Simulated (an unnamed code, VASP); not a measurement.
# One calculation of Ga3Sb, two programs

The input INCAR:

```
SYSTEM = Ga3Sb
PREC     = Accurate       ! precision mode
ENCUT    = 520            ! plane-wave cutoff, eV
EDIFF    = 1E-6           ! SCF threshold, eV
ISMEAR   = 0              ! smearing method
SIGMA    = 0.15           ! smearing width, eV
LREAL    = .False.        ! projectors in reciprocal space
LASPH    = .True.         ! aspherical terms in the spheres
NELM     = 60             ! most SCF steps
ALGO     = Fast           ! electronic algorithm
ISIF     = 2              ! what is computed and relaxed
LWAVE    = .False.        ! write WAVECAR
LCHARG   = .True.         ! write CHGCAR
GGA      = PE             ! functional
IVDW     = 12             ! dispersion correction
LELF     = .True.         ! ELF
LVHAR    = .True.       
NBANDS   = 30             ! bands
```

File KPOINTS:

```
Automatic mesh
0
Gamma
  14 14 14
  0 0 0
```

Contents of POSCAR:

```
Ga3Sb
1.0
   -2.1425613119      2.1425613119      4.7301326083
    2.1425613119     -2.1425613119      4.7301326083
    2.1425613119      2.1425613119     -4.7301326083
Ga Sb
3 1
Direct
    0.7500000000      0.2500000000      0.5000000000
    0.2500000000      0.7500000000      0.5000000000
    0.5000000000      0.5000000000      0.0000000000
    0.0000000000      0.0000000000      0.0000000000
```

Input for the unnamed code:

```yaml
crystal:
  lattice:
    - [-2.1425613119, 2.1425613119, 4.7301326083]
    - [2.1425613119, -2.1425613119, 4.7301326083]
    - [2.1425613119, 2.1425613119, -4.7301326083]
  atoms:
    - { symbol: Ga, position: [0.75, 0.25, 0.5] }
    - { symbol: Ga, position: [0.25, 0.75, 0.5] }
    - { symbol: Ga, position: [0.5, 0.5, 0.0] }
    - { symbol: Sb, position: [0.0, 0.0, 0.0] }
basis:
  ecutwfc: 420
kpoints:
  mp_grid: { grid: [14, 14, 14] }
hamiltonian:
  xc: pbe
  pseudopotentials: { kind: paw, paw: { folder: soft_1 } }
  dispersion: d3bj
scf:
  occupations: { method: gaussian, width: 0.15 }
output:
  forces: true
  stress: true
  eigenvalues: true
  write_density: true
  write_potential: true
  elf: true
  volumetric_format: npy
```

Alike in both runs: task single point; functional PBE; dispersion D3(BJ); k mesh 14 × 14 × 14; occupations gaussian, width 0.15 eV; no spin polarisation.

|  | VASP | unnamed code |
| --- | --- | --- |
| version | VASP 6.6.1 | unnamed code |
| potentials or method | VASP PAW PBE potentials, release 64 (Ga_d, Sb) | scalar-relativistic, plane waves, PAW |
| plane-wave cutoff (eV) | 520 | 420 |
| valence electrons in the cell | 44 | 54 |

The unnamed code gave:

```
gap on the k mesh at the Fermi level (eV)                     : none
pressure (GPa)                                                : -2.0
traceless stress, the component that is largest in VASP (GPa) : -0.33
```

Task: Estimate VASP's values.

Result: gap on the k mesh at the Fermi level (eV): none; pressure (GPa): -2.1; traceless stress, the component that is largest in VASP (GPa): -0.34.

A gap of «none» marks a metal or a gap that the smearing closes. VASP's potentials hold 44 valence electrons a cell and the unnamed code's 54, so a difference there can come from the potentials and not from the codes.

Neither program's run includes spin-orbit coupling.

Time and hardware:

|  | unnamed code | VASP |
| --- | --- | --- |
| wall time | 55 s | not given |
| run on | 2 threads | 1 core |
| processor | Arm Neoverse N1 | virtual AMD Turin |
| launch command | `dft run input.yaml --threads 2 --pin off --max-ram 4096MiB --backend cpu --events-out ev --progress --plain --runs-dir out` | `mpirun -np 1 vasp_std > vasp.out` |

Each time is that of a single run on a host shared with other jobs, which can slow it. A time includes anything else that the run computed. The unnamed code was a development build. These times show the scale of the cost.
